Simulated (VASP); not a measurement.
# V (Fm-3m) in VASP: further runs

V is run at these levels: PBE; tasks: electric field gradients.

All numbers are computed with VASP 6.6.1; they aren't measurements. Logs are shortened: lines on timing, memory, paths and dates and some standing lists are left out, and cuts for length are marked.

## (1) The cell of the first run

The structure is cubic, space group Fm-3m (No. 225). The conventional cell has a = 3.821 Å, b = 3.821 Å, c = 3.821 Å, α = 90.00°, β = 90.00°, γ = 90.00°. Within 3.6 Å of V (site symmetry m-3m) lie 12 V at 2.70 Å.

This isn't the form of V at room conditions, which is bcc.

## (2) Electric field gradients, PBE, collinear spin, ferromagnetic start (13.95 Å³/atom)

The input, INCAR:

```
PREC = Accurate
ENCUT = 520
EDIFF = 1E-8
ISMEAR = -1
SIGMA = 0.05
LREAL = False
LASPH = True
NELM = 150
ALGO = Normal
ISIF = 2
LWAVE = False
LCHARG = False
ISPIN = 2
MAGMOM = 1.5
LORBIT = 11
LMAXMIX = 4
GGA = PE
LEFG = True
NBANDS = 16
```

The input, KPOINTS:

```
Automatic mesh
0
Gamma
  16 16 16
```

The input, POSCAR:

```
V
1.0
    0.0000000000      1.9106618673      1.9106618673
    1.9106618673      0.0000000000      1.9106618673
    1.9106618673      1.9106618673      0.0000000000
V
1
Direct
    0.0000000000      0.0000000000      0.0000000000
```

Potentials or basis: VASP PAW PBE potentials, release 64 (V_sv).

Command:

```bash
cat potpaw_PBE.64/V_sv/POTCAR > POTCAR
mpirun -np 1 vasp_std > vasp.out
```

OUTCAR:

```text
PREC = Accurate
   ENCUT = 520
   EDIFF = 1E-8
   ISMEAR = -1
   LREAL = False
   LASPH = True
   NELM = 150
   ISIF = 2
   ISPIN = 2
   LORBIT = 11
   GGA = PE

 ion  position               nearest neighbor table
   1  0.000  0.000  0.000-

  LATTYP: Found a face centered cubic cell.
 ALAT       =     3.8213237346

  Lattice vectors:

 A1 = (   0.0000000000,   1.9106618673,   1.9106618673)
 A2 = (   1.9106618673,   0.0000000000,   1.9106618673)
 A3 = (   1.9106618673,   1.9106618673,   0.0000000000)

Analysis of symmetry for initial positions (statically):
=====================================================================
 Subroutine PRICEL returns:
 Original cell was already a primitive cell.

 Routine SETGRP: Setting up the symmetry group for a
 face centered cubic supercell.

 Subroutine GETGRP returns: Found 48 space group operations
 (whereof 48 operations were pure point group operations)
 out of a pool of 48 trial point group operations.

The static configuration has the point symmetry O_h .

Analysis of symmetry for dynamics (positions and initial velocities):
=====================================================================
 Subroutine PRICEL returns:
 Original cell was already a primitive cell.

 Routine SETGRP: Setting up the symmetry group for a
 face centered cubic supercell.

 Subroutine GETGRP returns: Found 48 space group operations
 (whereof 48 operations were pure point group operations)
 out of a pool of 48 trial point group operations.

The dynamic configuration has the point symmetry O_h .

Analysis of structural, dynamic, and magnetic symmetry:
=====================================================================
 Subroutine PRICEL returns:
 Original cell was already a primitive cell.

 Routine SETGRP: Setting up the symmetry group for a
 face centered cubic supercell.

 Subroutine GETGRP returns: Found 48 space group operations
 (whereof 48 operations were pure point group operations)
 out of a pool of 48 trial point group operations.

The overall configuration has the point symmetry O_h .

 Subroutine INISYM returns: Found 48 space group operations
 (whereof 48 operations are pure point group operations),
 and found     1 'primitive' translations

----------------------------------------------------------------------------------------

                                     Primitive cell

  volume of cell :      13.9502

  direct lattice vectors                    reciprocal lattice vectors
     0.000000000  1.910661867  1.910661867    -0.261689422  0.261689422  0.261689422
     1.910661867  0.000000000  1.910661867     0.261689422 -0.261689422  0.261689422
     1.910661867  1.910661867  0.000000000     0.261689422  0.261689422 -0.261689422

  length of vectors
     2.702083926  2.702083926  2.702083926     0.453259375  0.453259375  0.453259375

  position of ions in fractional coordinates (direct lattice)
     0.000000000  0.000000000  0.000000000

  ion indices of the primitive-cell ions
   primitive index   ion index
                 1           1

----------------------------------------------------------------------------------------

 KPOINTS: Automatic mesh

Automatic generation of k-mesh.
 Grid dimensions read from file:
 generate k-points for:   16   16   16

 Generating k-lattice:

  Cartesian coordinates                     Fractional coordinates (reciprocal lattice)
    -0.016355589  0.016355589  0.016355589     0.062500000  0.000000000  0.000000000
     0.016355589 -0.016355589  0.016355589     0.000000000  0.062500000  0.000000000
     0.016355589  0.016355589 -0.016355589     0.000000000  0.000000000  0.062500000

  Length of vectors
     0.028328711  0.028328711  0.028328711

[... 45 lines left out ...]
   ISTART =      0    job   : 0-new  1-cont  2-samecut
   ICHARG =      2    charge: 1-file 2-atom 10-const
   ISPIN  =      2    spin polarized calculation?
   LNONCOLLINEAR =      F non collinear calculations
   LSORBIT =      F    spin-orbit coupling
   LASPH  =      T    aspherical Exc in radial PAW
   ENCUT  =  520.0 eV  38.22 Ry    6.18 a.u.   5.02  5.02  5.02*2*pi/ulx,y,z
   NELM   =    150;   NELMIN=  2; NELMDL= -5     # of ELM steps
   EDIFF  = 0.1E-07   stopping-criterion for ELM
   LREAL  =      F    real-space projection
   EDIFFG = 0.1E-06   stopping-criterion for IOM
   NSW    =      0    number of steps for IOM
   IBRION =     -1    ionic relax: 0-MD 1-quasi-New 2-CG
   NFREE  =      0    steps in history (QN), initial steepest desc. (CG)
   ISIF   =      2    stress and relaxation
   ISYM   =      2    0-nonsym 1-usesym 2-fastsym
   POTIM  = 0.5000    time-step for ionic-motion
   TEBEG  =    0.0;   TEEND  =   0.0 temperature during run
   PSTRESS=    0.0 pullay stress
   NELECT =      13.0000    total number of electrons
   NUPDOWN=      -1.0000    fix difference up-down
   EMIN   =  10.00;   EMAX   =-10.00  energy-range for DOS
   EFERMI =   0.00;   METHOD = LEGACY
   ISMEAR =    -1;   SIGMA  =   0.05  broadening in eV -4-tet -1-fermi 0-gaus
   EFERMI_NEDOS =   21; number of points for ismear=-14 and -15
   IALGO  =     38    algorithm
   IMIX   =      4    mixing-type and parameters
     AMIX     =   0.40;   BMIX     =  1.00
     AMIX_MAG =   1.60;   BMIX_MAG =  1.00
  volume/ion in A,a.u.               =      13.95        94.14
  Fermi-wavevector in a.u.,A,eV,Ry     =   1.599050  3.021767 34.789576  2.556962
  Thomas-Fermi vector in A             =   2.696404
   LORBIT       =     11    0 simple, 1 ext, 2 COOP (PROOUT), +10 PAW based schemes
   GGA     = PE    functional components
   LHFCALC =     F    Hartree Fock is set to
   AEXX    =    0.0000 exact exchange contribution
   IVDW    =     0    specifies the selected vdW correction
   LEPSILON=     F    determine dielectric tensor
   LRPA    =     F    only Hartree local field effects (RPA)
 spin polarized calculation
  energy-cutoff  :      520.00
  volume of cell :       13.95
 maximum number of plane-waves:       388
   NGX =  9   NGY =  9   NGZ =  9

 number of electron      13.0000001 magnetization       0.0003120

 number of electron      13.0000001 magnetization      -0.0000260

 Free energy of the ion-electron system (eV)
  ---------------------------------------------------
  ext. energy  EPLUGINS =         0.00000000
  ---------------------------------------------------
  free energy    TOTEN  =        -8.75639463 eV

  energy without entropy =       -8.74192202  energy(sigma->0) =       -8.74915833

 E-fermi :   9.5840     XC(G=0): -12.7187

 val. band max:        9.5753490178   @ k =   0.3750   0.2500   0.1250
 cond. band min:       9.5864085530   @ k =   0.3750   0.1875   0.0625
 fundamental gap:      0.0110595352
 Fermi energy:         9.5839724208

 spin component 1

 k-point     1 :       0.0000    0.0000    0.0000
  band No.  band energies     occupation
      1     -54.4956      1.00000
      2     -27.8570      1.00000
      3     -27.8570      1.00000
      4     -27.8570      1.00000
      5       2.7708      1.00000
      6       9.7500      0.03484
[... 435 lines left out ...]
      5       3.1520      1.00000
      6       9.5395      0.70861
[... 8 lines left out ...]
     15      36.3959      0.00000
     16      37.6334      0.00000

 [... further k-points ...]

 spin component 2

 k-point     1 :       0.0000    0.0000    0.0000
  band No.  band energies     occupation
      1     -54.4957      1.00000
      2     -27.8570      1.00000
      3     -27.8570      1.00000
      4     -27.8570      1.00000
      5       2.7708      1.00000
      6       9.7500      0.03485
[... 435 lines left out ...]
      5       3.1519      1.00000
      6       9.5395      0.70869
[... 8 lines left out ...]
     15      36.3959      0.00000
     16      37.6334      0.00000

 [... further k-points ...]

------------------------ aborting loop because EDIFF is reached ----------------------------------------

  FORCE on cell =-STRESS in cart. coord.  units (eV):
  Direction    XX          YY          ZZ          XY          YZ          ZX
  --------------------------------------------------------------------------------------
  -------------------------------------------------------------------------------------
  Total       -0.0330320     -0.0330320     -0.0330320      0.0000000     -0.0000000      0.0000000
  in kB       -3.7937137     -3.7937137     -3.7937137      0.0000000     -0.0000000      0.0000000
  external PRESSURE =      -3.7937137 kB  Pullay stress =       0.0000000 kB

 VOLUME and BASIS-vectors are now :
 -----------------------------------------------------------------------------
  energy-cutoff  :      520.00
  volume of cell :       13.95
      direct lattice vectors                 reciprocal lattice vectors
     0.000000000  1.910661867  1.910661867    -0.261689422  0.261689422  0.261689422
     1.910661867  0.000000000  1.910661867     0.261689422 -0.261689422  0.261689422
     1.910661867  1.910661867  0.000000000     0.261689422  0.261689422 -0.261689422

 POSITION                                       TOTAL-FORCE (eV/Angst)
 -----------------------------------------------------------------------------------
      0.00000      0.00000      0.00000        -0.000000     -0.000000     -0.000000
 -----------------------------------------------------------------------------------
    total drift:                                0.000000      0.000000     -0.000000

  FREE ENERGIE OF THE ION-ELECTRON SYSTEM (eV)
  ---------------------------------------------------
  free  energy   TOTEN  =        -8.7563946348 eV

  energy  without entropy=       -8.7419220245  energy(sigma->0) =       -8.74915833

 Electric field gradients (V/A^2)
---------------------------------------------------------------------
 ion       V_xx      V_yy      V_zz      V_xy      V_xz      V_yz
---------------------------------------------------------------------
   1      -0.000    -0.000    -0.000     0.002     0.002     0.002
---------------------------------------------------------------------

 Electric field gradients after diagonalization (V/A^2)
 (convention: |V_zz| > |V_xx| > |V_yy|)
----------------------------------------------------------------------
 ion       V_xx      V_yy      V_zz     asymmetry (V_yy - V_xx)/ V_zz
----------------------------------------------------------------------
   1      -0.002    -0.002     0.003       0.000
----------------------------------------------------------------------

           NMR quadrupolar parameters

 Cq : quadrupolar parameter    Cq=e*Q*V_zz/h
 eta: asymmetry parameters     (V_yy - V_xx)/ V_zz
 Q  : nuclear electric quadrupole moment in mb (millibarn)
----------------------------------------------------------------------
 ion       Cq(MHz)       eta       Q (mb)
----------------------------------------------------------------------
   1       0.000       0.000       1.000
----------------------------------------------------------------------

 total charge

# of ion       s       p       d       tot
------------------------------------------
    1        2.340   6.224   3.020  11.583

 magnetization (x)

# of ion       s       p       d       tot
------------------------------------------
    1       -0.000  -0.000  -0.000  -0.000
```

Run time: 27 s. Hardware: 1 thread of Intel Xeon 6975P-C (Granite Rapids), shared host; peak memory 0.17 GiB.

Results:

```
Free energy                                           : -8.7564 eV
Pressure                                              : -0.4 GPa
Net moment                                            : 0.00 μB per cell
Largest electric field gradient by atom               : under 0.05 V/Å² on every atom
Valence electrons inside the program's atomic spheres : V 11.58
```

Levels at points of the mesh, in eV from the Fermi level:
Spin up:
| k point | band 2 | band 3 | band 4 | band 5 | band 6 | band 7 | band 8 | band 9 | band 10 | band 11 |
| --- | --- | --- | --- | --- | --- | --- | --- | --- | --- | --- |
| (0.00, 0.00, 0.00) | -37.44 | -37.44 | -37.44 | -6.81 | 0.17 | 0.17 | 0.17 | 1.89 | 1.89 | 17.61 |
| (0.50, 0.00, 0.00) | -38.24 | -37.54 | -37.54 | -3.30 | 0.05 | 0.05 | 0.79 | 3.05 | 3.05 | 8.92 |
| (0.50, 0.50, 0.00) | -38.19 | -37.72 | -37.72 | -3.43 | -2.59 | 3.03 | 3.35 | 3.35 | 3.37 | 11.63 |
Spin down:
```tsv
k point	band 4	band 5	band 6	band 7	band 8	band 9
(0.00, 0.00, 0.00)	-37.44	-6.81	0.17	0.17	0.17	1.89
(0.50, 0.00, 0.00)	-37.54	-3.30	0.05	0.05	0.79	3.05
(0.50, 0.50, 0.00)	-37.72	-3.43	-2.59	3.03	3.35	3.35
```

Caveat: the moments typed at the start vanished in this run.

[end of part 1 of 2]
